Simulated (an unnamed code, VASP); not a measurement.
**Si: VASP beside the unnamed code**

```
CELL_PARAMETERS angstrom
3.81951 0.00000 0.00000
0.00000 3.81951 0.00000
0.00000 0.00000 21.06453
ATOMIC_POSITIONS crystal
Si 0.00000 0.50000 0.18989
Si 0.00000 0.00000 0.25400
Si 0.50000 0.00000 0.32028
Si 0.50000 0.50000 0.38285
Si 0.75000 0.75000 0.46355
```

Alike in both runs: task single point; functional LDA; k mesh 7 × 7 × 1; occupations gaussian, width 0.05 eV; collinear spin.

|  | VASP | unnamed code |
| --- | --- | --- |
| version | VASP 6.6.1 | unnamed code |
| potentials or method | VASP PAW LDA potentials, release 64 (Si), cutoff 520 eV | scalar-relativistic, plane waves, PAW |
| valence electrons in the cell | 20 | 20 |

|  | VASP | unnamed code | unnamed code less VASP |
| --- | --- | --- | --- |
| gap on the k mesh at the Fermi level (eV) | none | none | - |
| rms of the force components (eV/Å) | 0.433 | 0.432 | -0.0012 |
| net moment per atom (μB) | 0.00 | 0.00 | 0.000 |

LDA's correlation is that of Perdew and Zunger in VASP and of Perdew and Wang (1992) in the unnamed code. Atom by atom the forces differ by 0.002 eV/Å (rms over components). A gap of «none» marks a metal or a gap that the smearing closes. The unnamed code's warnings: seeded moment not kept.

Time and hardware:

|  | VASP | unnamed code |
| --- | --- | --- |
| wall time | not given | 48 s |
| run on | 1 core | 1 thread |
| processor | Intel Xeon Platinum 8259CL (Skylake/Cascade Lake) | Arm Neoverse V1 |
| launch command | `mpirun -np 1 vasp_std > vasp.out` | `dft run input.yaml --threads 1 --pin off --max-ram 3072MiB --backend cpu --events-out ev --progress --plain --runs-dir out` |

Each run was timed once on a host shared with other jobs, which can slow it. A time includes anything else that the run computed. The unnamed code was a development build.
